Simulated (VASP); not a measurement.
Set up this calculation in VASP 6.6.1, as the native input.

```
Task                            : G0W0 quasiparticle levels
Functional                      : PBE
Potentials or basis             : VASP PAW PBE potentials, release 64 (Tl_d_GW, Cl_GW)
Cutoff                          : 500 eV
k mesh                          : 4 × 4 × 4
Occupations                     : gaussian, width 0.01 eV
Spin                            : no spin polarisation
Dipole correction               : no
GW scheme                       : G0W0
GW iterations                   : 1
Cutoff of the response function : 150
Frequency points                : 96
Empty bands                     : 72
Further INCAR settings          : ALGO = EVGW0; EDIFF = 1e-08; NBANDS = 83
```

The system is TlCl.

```
Tl Cl
1.0
     3.79363    0.00000    0.00000
     0.00000    3.79363    0.00000
     0.00000    0.00000    3.79363
Tl Cl
1 1
Direct
  0.00000 0.00000 0.00000
  0.50000 0.50000 0.50000
```

The input as run:

POSCAR

```
TlCl
1.0
    3.7936346894      0.0000000000      0.0000000000
    0.0000000000      3.7936346894      0.0000000000
    0.0000000000      0.0000000000      3.7936346894
Tl Cl
1 1
Direct
    0.0000000000      0.0000000000      0.0000000000
    0.5000000000      0.5000000000      0.5000000000
```

INCAR.step1

```
SYSTEM = TlCl
PREC = Accurate
ENCUT = 500
EDIFF = 1E-8
ISMEAR = 0
SIGMA = 0.01
LREAL = .FALSE.
LASPH = .TRUE.
NELM = 60
ALGO = Normal
LWAVE = .TRUE.
LCHARG = .FALSE.
GGA = PE
```

INCAR.step2

```
SYSTEM = TlCl
PREC = Accurate
ENCUT = 500
EDIFF = 1E-8
ISMEAR = 0
SIGMA = 0.01
LREAL = .FALSE.
LASPH = .TRUE.
NELM = 1
ALGO = Exact
LWAVE = .TRUE.
LCHARG = .FALSE.
GGA = PE
NBANDS = 83
LOPTICS = .TRUE.
ISTART = 1
```

INCAR.step3

```
SYSTEM = TlCl
PREC = Accurate
ENCUT = 500
EDIFF = 1E-8
ISMEAR = 0
SIGMA = 0.01
LREAL = .FALSE.
LASPH = .TRUE.
ALGO = EVGW0
LWAVE = .FALSE.
LCHARG = .FALSE.
GGA = PE
NELMGW = 1
NBANDS = 83
ENCUTGW = 150.0
NOMEGA = 96
PRECFOCK = Fast
ISTART = 1
NBANDSGW = 19
OMEGAMAX = 20
```

KPOINTS

```
regular mesh
0
G
  4 4 4
  0 0 0
```

Potentials or basis: VASP PAW PBE potentials, release 64 (Tl_d_GW, Cl_GW).

Launch:

```sh
$ cat potpaw_PBE.64/Tl_d_GW/POTCAR potpaw_PBE.64/Cl_GW/POTCAR > POTCAR
$ cp INCAR.step1 INCAR
$ mpirun -np 1 vasp_std > vasp.out
$ cp INCAR.step2 INCAR
$ mpirun -np 1 vasp_std > vasp.out
$ cp INCAR.step3 INCAR
$ mpirun -np 1 vasp_std > vasp.out
```

It gave:

```yaml
Quasiparticle_gap: 2.99 eV
Least_direct_quasiparticle_gap: 2.99 eV
Band_gap_of_the_starting_levels_on_the_mesh: 1.99 eV
Least_direct_gap_of_the_starting_levels_on_the_mesh: 1.99 eV
```

Caveat: the k points lie up to 0.41 Å⁻¹ apart; bands, screening cutoff and mesh are small and nothing is extrapolated, so the quasiparticle values aren't converged; spin-orbit coupling is left out, which moves the levels of the heavy elements.

Run time: 3.8 min on 1 thread of AMD EPYC 9R45 96-Core Processor (Zen 5) (shared host), peak memory 0.64 GiB.
